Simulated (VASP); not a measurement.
# Mn (Pm-3m) in VASP: single point with PBEsol

Aim: the single point of Mn with PBEsol.

Program: VASP 6.6.1. These are calculated values, not measurements. Logs are shortened: lines on timing, memory, paths and dates and some standing lists are left out, and cuts for length are marked.

### 1 The cell of the first run

Symmetry: Pm-3m, No. 221, cubic system. Conventional cell: a = 2.254 Å, b = 2.254 Å, c = 2.254 Å, α = 90.00°, β = 90.00°, γ = 90.00°. Within 3.0 Å of Mn (site symmetry m-3m) lie 6 Mn at 2.25 Å.

### 2 Single point, PBEsol

File INCAR:

```
  ALGO = Normal
  EDIFF = 1E-6
  ENCUT = 520
  GGA = PS
  ISIF = 2
  ISMEAR = -1
  LASPH = True
  LCHARG = True
  LELF = True
  LREAL = False
  LVHAR = True
  LWAVE = False
  NBANDS = 12
  NELM = 100
  PREC = Accurate
  SIGMA = 0.13605693000000002
```

File KPOINTS:

```
k-points
0
Gamma
  14 14 14
```

File POSCAR:

```
Mn
1.0
    2.2535745650      0.0000000000      0.0000000000
    0.0000000000      2.2535745650      0.0000000000
    0.0000000000      0.0000000000      2.2535745650
Mn
1
Direct
    0.0000000000      0.0000000000      0.0000000000
```

Potentials or basis: VASP PAW PBE potentials, release 64 (Mn_pv).

On the command line:

```bash
$ cat potpaw_PBE.64/Mn_pv/POTCAR > POTCAR
$ mpirun -np 1 vasp_std > vasp.out
```

OUTCAR:

```text
EDIFF = 1E-6
   ENCUT = 520
   GGA = PS
   ISIF = 2
   ISMEAR = -1
   LASPH = True
   LREAL = False
   NELM = 100
   PREC = Accurate

 ion  position               nearest neighbor table
   1  0.000  0.000  0.000-

  LATTYP: Found a simple cubic cell.
 ALAT       =     2.2535745650

  Lattice vectors:

 A1 = (   2.2535745650,   0.0000000000,   0.0000000000)
 A2 = (   0.0000000000,   2.2535745650,   0.0000000000)
 A3 = (   0.0000000000,   0.0000000000,   2.2535745650)

Analysis of symmetry for initial positions (statically):
=====================================================================
 Subroutine PRICEL returns:
 Original cell was already a primitive cell.

 Routine SETGRP: Setting up the symmetry group for a
 simple cubic supercell.

 Subroutine GETGRP returns: Found 48 space group operations
 (whereof 48 operations were pure point group operations)
 out of a pool of 48 trial point group operations.

The static configuration has the point symmetry O_h .

Analysis of symmetry for dynamics (positions and initial velocities):
=====================================================================
 Subroutine PRICEL returns:
 Original cell was already a primitive cell.

 Routine SETGRP: Setting up the symmetry group for a
 simple cubic supercell.

 Subroutine GETGRP returns: Found 48 space group operations
 (whereof 48 operations were pure point group operations)
 out of a pool of 48 trial point group operations.

The dynamic configuration has the point symmetry O_h .

 Subroutine INISYM returns: Found 48 space group operations
 (whereof 48 operations are pure point group operations),
 and found     1 'primitive' translations

----------------------------------------------------------------------------------------

                                     Primitive cell

  volume of cell :      11.4450

  direct lattice vectors                    reciprocal lattice vectors
     2.253574565  0.000000000  0.000000000     0.443739478  0.000000000  0.000000000
     0.000000000  2.253574565  0.000000000     0.000000000  0.443739478  0.000000000
     0.000000000  0.000000000  2.253574565     0.000000000  0.000000000  0.443739478

  length of vectors
     2.253574565  2.253574565  2.253574565     0.443739478  0.443739478  0.443739478

  position of ions in fractional coordinates (direct lattice)
     0.000000000  0.000000000  0.000000000

  ion indices of the primitive-cell ions
   primitive index   ion index
                 1           1

----------------------------------------------------------------------------------------

 KPOINTS: k-points

Automatic generation of k-mesh.
 Grid dimensions read from file:
 generate k-points for:   14   14   14

 Generating k-lattice:

  Cartesian coordinates                     Fractional coordinates (reciprocal lattice)
     0.031695677  0.000000000  0.000000000     0.071428571  0.000000000  0.000000000
     0.000000000  0.031695677  0.000000000     0.000000000  0.071428571  0.000000000
     0.000000000  0.000000000  0.031695677     0.000000000  0.000000000  0.071428571

  Length of vectors
     0.031695677  0.031695677  0.031695677

  Shift w.r.t. Gamma in fractional coordinates (k-lattice)
     0.000000000  0.000000000  0.000000000

 Subroutine IBZKPT returns following result:
 ===========================================

 Found    120 irreducible k-points:

 Following reciprocal coordinates:
            Coordinates               Weight
  0.000000  0.000000  0.000000      1.000000
  0.071429  0.000000  0.000000      6.000000
  0.142857  0.000000  0.000000      6.000000
  0.214286  0.000000  0.000000      6.000000
  0.285714  0.000000  0.000000      6.000000
  0.357143  0.000000  0.000000      6.000000
[... 16 lines left out ...]
  0.285714  0.214286  0.000000     24.000000
  0.357143  0.214286  0.000000     24.000000
 [... further k-points ...]
   k-points           NKPTS =    120   k-points in BZ     NKDIM =    120   number of bands    NBANDS=     12
   number of dos      NEDOS =    301   number of ions     NIONS =      1
   total plane-waves  NPLWV =   5832
   dimension x,y,z NGX =    18 NGY =   18 NGZ =   18
   dimension x,y,z NGXF=    36 NGYF=   36 NGZF=   36
   ions per type =               1
   NGX,Y,Z   is equivalent  to a cutoff of  13.28, 13.28, 13.28 a.u.
   NGXF,Y,Z  is equivalent  to a cutoff of  26.56, 26.56, 26.56 a.u.
 SYSTEM =  unknown system
   PREC   = accura    normal or accurate (medium, high low for compatibility)
   ISTART =      0    job   : 0-new  1-cont  2-samecut
   ICHARG =      2    charge: 1-file 2-atom 10-const
   ISPIN  =      1    spin polarized calculation?
   LNONCOLLINEAR =      F non collinear calculations
   LSORBIT =      F    spin-orbit coupling
   LASPH  =      T    aspherical Exc in radial PAW
   ENCUT  =  520.0 eV  38.22 Ry    6.18 a.u.   4.19  4.19  4.19*2*pi/ulx,y,z
   NELM   =    100;   NELMIN=  2; NELMDL= -5     # of ELM steps
   EDIFF  = 0.1E-05   stopping-criterion for ELM
   LREAL  =      F    real-space projection
   EDIFFG = 0.1E-04   stopping-criterion for IOM
   NSW    =      0    number of steps for IOM
   IBRION =     -1    ionic relax: 0-MD 1-quasi-New 2-CG
   NFREE  =      0    steps in history (QN), initial steepest desc. (CG)
   ISIF   =      2    stress and relaxation
   ISYM   =      2    0-nonsym 1-usesym 2-fastsym
   POTIM  = 0.5000    time-step for ionic-motion
   TEBEG  =    0.0;   TEEND  =   0.0 temperature during run
   PSTRESS=    0.0 pullay stress
   NELECT =      13.0000    total number of electrons
   NUPDOWN=      -1.0000    fix difference up-down
   EMIN   =  10.00;   EMAX   =-10.00  energy-range for DOS
   EFERMI =   0.00;   METHOD = LEGACY
   ISMEAR =    -1;   SIGMA  =   0.14  broadening in eV -4-tet -1-fermi 0-gaus
   EFERMI_NEDOS =   21; number of points for ismear=-14 and -15
   IALGO  =     38    algorithm
   IMIX   =      4    mixing-type and parameters
     AMIX     =   0.40;   BMIX     =  1.00
     AMIX_MAG =   1.60;   BMIX_MAG =  1.00
  volume/ion in A,a.u.               =      11.44        77.23
  Fermi-wavevector in a.u.,A,eV,Ry     =   1.708116  3.227871 39.697176  2.917660
  Thomas-Fermi vector in A             =   2.786843
   LORBIT       =      0    0 simple, 1 ext, 2 COOP (PROOUT), +10 PAW based schemes
   GGA     = PS    functional components
   LHFCALC =     F    Hartree Fock is set to
   AEXX    =    0.0000 exact exchange contribution
   IVDW    =     0    specifies the selected vdW correction
   LEPSILON=     F    determine dielectric tensor
   LRPA    =     F    only Hartree local field effects (RPA)
 non-spin polarized calculation
  energy-cutoff  :      520.00
  volume of cell :       11.44
 maximum number of plane-waves:       320
 NGX is ok and might be reduce to    18
   NGX =  9   NGY =  9   NGZ =  9

 number of electron      13.0000020 magnetization

 Free energy of the ion-electron system (eV)
  ---------------------------------------------------
  ext. energy  EPLUGINS =         0.00000000
  ---------------------------------------------------
  free energy    TOTEN  =        -8.82608797 eV

  energy without entropy =       -8.72369521  energy(sigma->0) =       -8.77489159

 E-fermi :   9.8180     XC(G=0): -13.6870

 val. band max:        9.8164164165   @ k =   0.3571   0.2857   0.2857
 cond. band min:       9.8270597740   @ k =   0.2857   0.2857   0.2857
 fundamental gap:      0.0106433576
 Fermi energy:         9.8180432818

 k-point     1 :       0.0000    0.0000    0.0000
  band No.  band energies     occupation
      1     -37.7179      2.00000
      2     -37.7179      2.00000
      3     -37.7179      2.00000
      4       1.6209      2.00000
      5       5.9709      2.00000
      6       5.9709      2.00000
      7      11.5770      0.00000
      8      11.5770      0.00000
      9      11.5770      0.00000
     10      30.6475      0.00000
     11      30.6475      0.00000
     12      30.6475      0.00000

 k-point     2 :       0.0714    0.0000    0.0000
  band No.  band energies     occupation
      1     -37.7688      2.00000
      2     -37.7136      2.00000
      3     -37.7136      2.00000
      4       1.7936      2.00000
      5       6.0064      2.00000
      6       6.0903      2.00000
      7      11.4674      0.00001
      8      11.4674      0.00001
      9      11.5855      0.00000
     10      29.0136      0.00000
     11      30.9062      0.00000
     12      30.9062      0.00000

 k-point     3 :       0.1429    0.0000    0.0000
  band No.  band energies     occupation
      1     -37.9103      2.00000
      2     -37.7014      2.00000
      3     -37.7014      2.00000
      4       2.2912      2.00000
      5       6.1068      2.00000
      6       6.4349      2.00000
      7      11.1698      0.00010
      8      11.1698      0.00010
      9      11.6094      0.00000
     10      26.1925      0.00000
     11      31.6526      0.00000
     12      31.6526      0.00000
[... 286 lines left out ...]
 k-point    23 :       0.2857    0.2143    0.0000
  band No.  band energies     occupation
      1     -38.2857      2.00000
      2     -38.0435      2.00000
      3     -37.6313      2.00000
      4       4.9624      2.00000
      5       6.9204      2.00000
      6       8.2021      1.99999
      7      10.1073      0.21324
      8      10.4501      0.01903
      9      10.9541      0.00047
     10      21.7804      0.00000
     11      26.2013      0.00000
     12      35.3189      0.00000

 k-point    24 :       0.3571    0.2143    0.0000
  band No.  band energies     occupation
      1     -38.4764      2.00000
      2     -38.0219      2.00000
      3     -37.6140      2.00000
      4       5.6095      2.00000
      5       6.9551      2.00000
      6       8.3783      1.99995
      7      10.1114      0.20755
      8      10.8065      0.00140
      9      11.0012      0.00033
     10      19.5101      0.00000
     11      27.2170      0.00000
     12      34.4717      0.00000

 [... further k-points ...]

------------------------ aborting loop because EDIFF is reached ----------------------------------------

  FORCE on cell =-STRESS in cart. coord.  units (eV):
  Direction    XX          YY          ZZ          XY          YZ          ZX
  --------------------------------------------------------------------------------------
  -------------------------------------------------------------------------------------
  Total        0.0543099      0.0543099      0.0543099      0.0000000     -0.0000000      0.0000000
  in kB        7.6028035      7.6028035      7.6028035      0.0000000     -0.0000000      0.0000000
  external PRESSURE =       7.6028035 kB  Pullay stress =       0.0000000 kB

 VOLUME and BASIS-vectors are now :
 -----------------------------------------------------------------------------
  energy-cutoff  :      520.00
  volume of cell :       11.44
      direct lattice vectors                 reciprocal lattice vectors
     2.253574565  0.000000000  0.000000000     0.443739478  0.000000000  0.000000000
     0.000000000  2.253574565  0.000000000     0.000000000  0.443739478  0.000000000
     0.000000000  0.000000000  2.253574565     0.000000000  0.000000000  0.443739478

 POSITION                                       TOTAL-FORCE (eV/Angst)
 -----------------------------------------------------------------------------------
      0.00000      0.00000      0.00000         0.000000      0.000000      0.000000
 -----------------------------------------------------------------------------------
    total drift:                                0.000000      0.000000     -0.000000

  FREE ENERGIE OF THE ION-ELECTRON SYSTEM (eV)
  ---------------------------------------------------
  free  energy   TOTEN  =        -8.8260879745 eV

  energy  without entropy=       -8.7236952092  energy(sigma->0) =       -8.77489159
```

It took 27 s on 1 thread of AMD EPYC 7R13, shared host; peak memory 0.1 GiB.

Results:

```
Free energy : -8.8261 eV
Pressure    : 0.8 GPa
```

Caveat: the PAW data sets were made with another functional, which shifts forces and pressure a little; the run has no spin polarisation.
